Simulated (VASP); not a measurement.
Here is a VASP 6.6.1 calculation.

Contents of INCAR:

```
ALGO = Normal ; EDIFF = 1E-6
ENCUT = 600 ; GGA = CA
GGA_COMPAT = F ; ISIF = 2
ISMEAR = -1 ; ISPIN = 2
ISYM = 0 ; LASPH = T
LCHARG = F ; LMAXMIX = 6
LORBIT = 11 ; LREAL = F
LWAVE = F ; MAGMOM = 7 -7 0 0
NBANDS = 35 ; NELM = 200
PREC = Accurate ; SIGMA = 0.02
```

Contents of KPOINTS:

```
k-points
0
Gamma
  5 3 5
```

The input POSCAR:

```
EuS
1.0
    0.0000000000     -2.9785000000     -2.9785000000
   -5.9570000000     -2.9785000000     -2.9785000000
    0.0000000000      2.9785000000     -2.9785000000
Eu S
2 2
Direct
    0.0000000000      0.0000000000      0.0000000000
    0.0000000000      0.5000000000      0.5000000000
    0.5000000000      0.0000000000      0.5000000000
    0.5000000000      0.5000000000      0.0000000000
```

Potentials or basis: VASP PAW PBE potentials, release 64 (Eu, S).

Launch:

```console
$ cat potpaw_PBE.64/Eu/POTCAR potpaw_PBE.64/S/POTCAR > POTCAR
$ mpirun -np 1 vasp_std > vasp.out
```

(1) What does it give for the site moments?

(2) Predict the pressure.

(3) What does it give for the net moment?

(4) Estimate the band gap on the k mesh.

Answers

(1) Eu +6.56, -6.55; S -0.02, +0.02 μB.

(2) -7.7 GPa.

(3) 0.00 μB per cell.

(4) zero (filled and empty bands overlap).

Caveat: the cell stands under tension; the antiferromagnetic order is the one typed at the start, and another may lie lower; the PAW data sets were made with another functional, which shifts forces and pressure a little; spin-orbit coupling is left out, which moves the levels of the heavy elements; semilocal functionals describe open f shells poorly, which spoils levels, moments and volumes.

Run time: the LDA single point behind this (4 atoms in its input) took 9.2 min (wall time) on one MPI rank of Intel Xeon Platinum 8488C (Sapphire Rapids). The host was shared with other jobs, which can slow a run.
